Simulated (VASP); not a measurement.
# CdTe (F-43m) in VASP: a series of runs

Runs on CdTe. Level: PBEsol. Tasks: single point.

Everything below comes from runs of VASP 6.6.1. Logs are shortened: lines on timing, memory, paths and dates and some standing lists are left out, and cuts for length are marked.

### Step 1. The cell of the first run

Symmetry: F-43m, No. 216, cubic system. The conventional cell has a = 6.466 Å, b = 6.466 Å, c = 6.466 Å, α = 90.00°, β = 90.00°, γ = 90.00°. Cd (site symmetry -43m) has 4 Te at 2.80 Å within 3.7 Å. Within 3.7 Å of Te (site symmetry -43m) lie 4 Cd at 2.80 Å.

### Step 2. Single point, PBEsol, non-collinear spin, zero start, spin-orbit coupling

INCAR reads:

```
PREC = Accurate ; ENCUT = 500
EDIFF = 1E-6 ; ISMEAR = 0
SIGMA = 0.02 ; LREAL = F
LASPH = T ; NELM = 200
ALGO = Normal ; ISIF = 2
LWAVE = F ; LCHARG = F
MAGMOM = 0 0 0 0 0 0 ; LORBIT = 11
LSORBIT = T ; GGA_COMPAT = F
LORBMOM = T ; GGA = PS
NBANDS = 30
```

KPOINTS reads:

```
regular mesh
0
Gamma
  10 10 10
```

POSCAR reads:

```
CdTe
1.0
    0.0000000000      3.2330532714      3.2330532714
    3.2330532714      0.0000000000      3.2330532714
    3.2330532714      3.2330532714      0.0000000000
Cd Te
1 1
Direct
    0.0000000000      0.0000000000      0.0000000000
    0.2500000000      0.2500000000      0.2500000000
```

Potentials or basis: VASP PAW PBE potentials, release 64 (Cd, Te).

The run is started by

```bash
> cat potpaw_PBE.64/Cd/POTCAR potpaw_PBE.64/Te/POTCAR > POTCAR
> mpirun -np 1 vasp_ncl > vasp.out
```

OUTCAR:

```text
PREC = Accurate
   ENCUT = 500
   EDIFF = 1E-6
   ISMEAR = 0
   LREAL = F
   LASPH = T
   NELM = 200
   ISIF = 2
   LORBIT = 11
   LSORBIT = T
   GGA = PS

 ion  position               nearest neighbor table
   1  0.000  0.000  0.000-   2 2.80   2 2.80   2 2.80   2 2.80
   2  0.250  0.250  0.250-   1 2.80   1 2.80   1 2.80   1 2.80

  LATTYP: Found a face centered cubic cell.
 ALAT       =     6.4661065428

  Lattice vectors:

 A1 = (   0.0000000000,   3.2330532714,   3.2330532714)
 A2 = (   3.2330532714,   0.0000000000,   3.2330532714)
 A3 = (   3.2330532714,   3.2330532714,   0.0000000000)

Analysis of symmetry for initial positions (statically):
=====================================================================
 Subroutine PRICEL returns:
 Original cell was already a primitive cell.

 Routine SETGRP: Setting up the symmetry group for a
 face centered cubic supercell.

 Subroutine GETGRP returns: Found 24 space group operations
 (whereof 24 operations were pure point group operations)
 out of a pool of 48 trial point group operations.

The static configuration has the point symmetry T_d .

Analysis of symmetry for dynamics (positions and initial velocities):
=====================================================================
 Subroutine PRICEL returns:
 Original cell was already a primitive cell.

 Routine SETGRP: Setting up the symmetry group for a
 face centered cubic supercell.

 Subroutine GETGRP returns: Found 24 space group operations
 (whereof 24 operations were pure point group operations)
 out of a pool of 48 trial point group operations.

The dynamic configuration has the point symmetry T_d .

Analysis of structural, dynamic, and magnetic symmetry:
=====================================================================
 Subroutine PRICEL returns:
 Original cell was already a primitive cell.

 Routine SETGRP: Setting up the symmetry group for a
 face centered cubic supercell.

 Subroutine GETGRP returns: Found 24 space group operations
 (whereof 24 operations were pure point group operations)
 out of a pool of 48 trial point group operations.

The overall configuration has the point symmetry T_d .

 Subroutine INISYM returns: Found 24 space group operations
 (whereof 24 operations are pure point group operations),
 and found     1 'primitive' translations

----------------------------------------------------------------------------------------
[... 968 lines left out ...]
      1.61653      1.61653      1.61653        -0.000000      0.000000     -0.000000
 -----------------------------------------------------------------------------------
    total drift:                                0.000000      0.000000      0.000000

  FREE ENERGIE OF THE ION-ELECTRON SYSTEM (eV)
  ---------------------------------------------------
  free  energy   TOTEN  =        -5.6158056121 eV

  energy  without entropy=       -5.6158056121  energy(sigma->0) =       -5.61580561

 orbital moment (x)

 # of ion     p       d       tot
 ----------------------------------------
  1         0.000  -0.000  -0.000
  2        -0.000  -0.000  -0.000
 ----------------------------------------
           -0.000  -0.000  -0.000

 orbital moment (y)

 # of ion     p       d       tot
 ----------------------------------------
  1        -0.000  -0.000  -0.000
  2        -0.000   0.000  -0.000
 ----------------------------------------
           -0.000  -0.000  -0.000

 orbital moment (z)

 # of ion     p       d       tot
 ----------------------------------------
  1         0.000  -0.000  -0.000
  2         0.000  -0.000  -0.000
 ----------------------------------------
            0.000  -0.000  -0.000

 Spin-Orbit-Coupling matrix elements

 Ion:    1  E_soc:     -0.0616601
 l=   1
     0.0000000    -0.0032689    -0.0032689
    -0.0032689     0.0000000    -0.0032689
    -0.0032689    -0.0032689     0.0000000
 l=   2
     0.0000000    -0.0014041     0.0000000    -0.0014041    -0.0056037
    -0.0014041     0.0000000    -0.0042028    -0.0014041    -0.0014009
     0.0000000    -0.0042028     0.0000000    -0.0042028     0.0000000
    -0.0014041    -0.0014041    -0.0042028     0.0000000    -0.0014009
    -0.0056037    -0.0014009     0.0000000    -0.0014009     0.0000000
 l=   3
     0.0000000     0.0000000     0.0000000     0.0000000     0.0000000     0.0000000     0.0000000
     0.0000000     0.0000000     0.0000000     0.0000000     0.0000000     0.0000000     0.0000000
     0.0000000     0.0000000     0.0000000     0.0000000     0.0000000     0.0000000     0.0000000
     0.0000000     0.0000000     0.0000000     0.0000000     0.0000000     0.0000000     0.0000000
     0.0000000     0.0000000     0.0000000     0.0000000     0.0000000     0.0000000     0.0000000
     0.0000000     0.0000000     0.0000000     0.0000000     0.0000000     0.0000000     0.0000000
     0.0000000     0.0000000     0.0000000     0.0000000     0.0000000     0.0000000     0.0000000

 Ion:    2  E_soc:     -0.1956375
 l=   1
     0.0000000    -0.0325291    -0.0325291
    -0.0325291     0.0000000    -0.0325291
    -0.0325291    -0.0325291     0.0000000
 l=   2
     0.0000000    -0.0000306     0.0000000    -0.0000306    -0.0000465
    -0.0000306     0.0000000    -0.0000349    -0.0000306    -0.0000116
     0.0000000    -0.0000349     0.0000000    -0.0000349     0.0000000
    -0.0000306    -0.0000306    -0.0000349     0.0000000    -0.0000116
    -0.0000465    -0.0000116     0.0000000    -0.0000116     0.0000000
 l=   3
     0.0000000     0.0000000     0.0000000     0.0000000     0.0000000     0.0000000     0.0000000
     0.0000000     0.0000000     0.0000000     0.0000000     0.0000000     0.0000000     0.0000000
     0.0000000     0.0000000     0.0000000     0.0000000     0.0000000     0.0000000     0.0000000
     0.0000000     0.0000000     0.0000000     0.0000000     0.0000000     0.0000000     0.0000000
     0.0000000     0.0000000     0.0000000     0.0000000     0.0000000     0.0000000     0.0000000
     0.0000000     0.0000000     0.0000000     0.0000000     0.0000000     0.0000000     0.0000000
     0.0000000     0.0000000     0.0000000     0.0000000     0.0000000     0.0000000     0.0000000

 total charge

# of ion       s       p       d       tot
------------------------------------------
    1        0.476   0.324   9.527  10.327
    2        1.353   2.048   0.022   3.423
--------------------------------------------------
tot          1.829   2.372   9.549  13.750

 magnetization (x)

# of ion       s       p       d       tot
------------------------------------------
    1        0.000  -0.000   0.000   0.000
    2        0.000   0.000   0.000   0.000
--------------------------------------------------
tot          0.000  -0.000   0.000   0.000

 magnetization (y)

# of ion       s       p       d       tot
------------------------------------------
    1        0.000   0.000   0.000   0.000
    2        0.000   0.000   0.000   0.000
--------------------------------------------------
tot          0.000   0.000   0.000   0.000

 magnetization (z)

# of ion       s       p       d       tot
------------------------------------------
    1       -0.000   0.000   0.000  -0.000
    2        0.000   0.000   0.000   0.000
--------------------------------------------------
tot         -0.000   0.000   0.000  -0.000
```

OSZICAR:

```text
N       E                     dE             d eps       ncg     rms          rms(c)
DAV:   1     0.109042586191E+03    0.10904E+03   -0.78504E+03  4388   0.101E+03
DAV:   2    -0.670138433541E+00   -0.10971E+03   -0.10514E+03  4818   0.259E+02
DAV:   3    -0.580908044312E+01   -0.51389E+01   -0.51078E+01  5200   0.568E+01
DAV:   4    -0.587253892801E+01   -0.63458E-01   -0.63437E-01  5382   0.554E+00
DAV:   5    -0.587326201977E+01   -0.72309E-03   -0.72308E-03  5178   0.592E-01    0.615E+00
DAV:   6    -0.563273033184E+01    0.24053E+00   -0.42541E-01  4750   0.902E+00    0.482E+00
DAV:   7    -0.561693744860E+01    0.15793E-01   -0.12767E-01  4896   0.235E+00    0.242E+00
DAV:   8    -0.561589706031E+01    0.10404E-02   -0.83833E-03  4848   0.951E-01    0.105E+00
DAV:   9    -0.561572840271E+01    0.16866E-03   -0.42258E-04  5028   0.205E-01    0.314E-01
DAV:  10    -0.561578235543E+01   -0.53953E-04   -0.30764E-04  4854   0.175E-01    0.585E-02
DAV:  11    -0.561579392437E+01   -0.11569E-04   -0.28806E-05  5104   0.655E-02    0.256E-02
DAV:  12    -0.561580587017E+01   -0.11946E-04   -0.20617E-05  5096   0.314E-02    0.222E-02
DAV:  13    -0.561580561205E+01    0.25812E-06   -0.73696E-07  4282   0.104E-02
   1 F= -.56158056E+01 E0= -.56158056E+01  d E =-.387394E-17  mag=    -0.0000     0.0000     0.0000
```

stdout:

```text
POSCAR found type information on POSCAR CdTe
 POSCAR found :  2 types and       2 ions
 scaLAPACK will be used
 -----------------------------------------------------------------------------
|                                                                             |
|                                                                             |
|     You enforced a specific xc type in the INCAR file but a different       |
|     I HOPE YOU KNOW WHAT YOU ARE DOING!                                     |
|                                                                             |
 -----------------------------------------------------------------------------

 LDA part: xc-table for (Slater+PW92), standard interpolation
 POSCAR, INCAR and KPOINTS ok, starting setup
 FFT: planning ... GRIDC
 FFT: planning ... GRID_SOFT
 FFT: planning ... GRID
 WAVECAR not read
 entering main loop
```

It took 9.8 min on 1 thread of Oxide Virtual Turin-like, shared host; peak memory 0.47 GiB.

Results:

| Quantity | Value |
| --- | --- |
| Free energy | -5.6158 eV |
| Pressure | 0.7 GPa |
| Net moment | 0.00 μB per cell |
| Valence electrons inside the program's atomic spheres | Cd 10.33; Te 3.42 |

Moments on the atoms (μB; x, y, z):
```
Cd  0.00 0.00 0.00
Te  0.00 0.00 0.00
```

Caveat: the PAW data sets were made with another functional, which shifts forces and pressure a little.

### Step 3. Single point, PBEsol, non-collinear spin, zero start, spin-orbit coupling

This run uses another cell than the first one, of 34.18 Å³/atom.

INCAR reads:

```
SYSTEM = CdTe
PREC     = Accurate       ! precision mode
ENCUT    = 500            ! plane-wave cutoff, eV
EDIFF    = 1E-6           ! SCF threshold, eV
ISMEAR   = 0              ! smearing method
SIGMA    = 0.02           ! smearing width, eV
LREAL    = .FALSE.        ! projectors in reciprocal space
LASPH    = .TRUE.         ! aspherical terms in the spheres
NELM     = 200            ! most SCF steps
ALGO     = Normal         ! electronic algorithm
ISIF     = 2              ! what is computed and relaxed
LWAVE    = .FALSE.        ! write WAVECAR
LCHARG   = .TRUE.         ! write CHGCAR
LNONCOLLINEAR= .TRUE.         ! non-collinear magnetism
MAGMOM   = 0 0 0 0 0 0    ! initial moments
LORBIT   = 11             ! projections on sites
LSORBIT  = .TRUE.         ! spin-orbit coupling
GGA_COMPAT= .FALSE.      
LORBMOM  = .TRUE.       
GGA      = PS             ! functional
LVHAR    = .TRUE.       
NBANDS   = 30             ! bands
```

KPOINTS reads:

```
regular mesh
0
G
  10 10 10
  0 0 0
```

POSCAR reads:

```
CdTe
1.0
    0.0000000000      3.2451747835      3.2451747835
    3.2451747835      0.0000000000      3.2451747835
    3.2451747835      3.2451747835      0.0000000000
Cd Te
1 1
Direct
    0.0000000000      0.0000000000      0.0000000000
    0.2500000000      0.2500000000      0.2500000000
```

Potentials or basis: VASP PAW PBE potentials, release 64 (Cd, Te).

The run is started by

```bash
> cat potpaw_PBE.64/Cd/POTCAR potpaw_PBE.64/Te/POTCAR > POTCAR
> mpirun -np 1 vasp_ncl > vasp.out
```

Wall time 8.2 min (1 thread of Oxide Virtual Turin-like, shared host); peak memory 0.48 GiB.

It converged, with:

```
Free energy                                           : -5.6178 eV
Pressure                                              : 0.2 GPa
Net moment                                            : 0.00 μB per cell
Valence electrons inside the program's atomic spheres : Cd 10.32; Te 3.42
```

Moments on the atoms (μB; x, y, z):
```
Cd  0.00 0.00 0.00
Te  0.00 0.00 0.00
```

Caveat: the PAW data sets were made with another functional, which shifts forces and pressure a little.
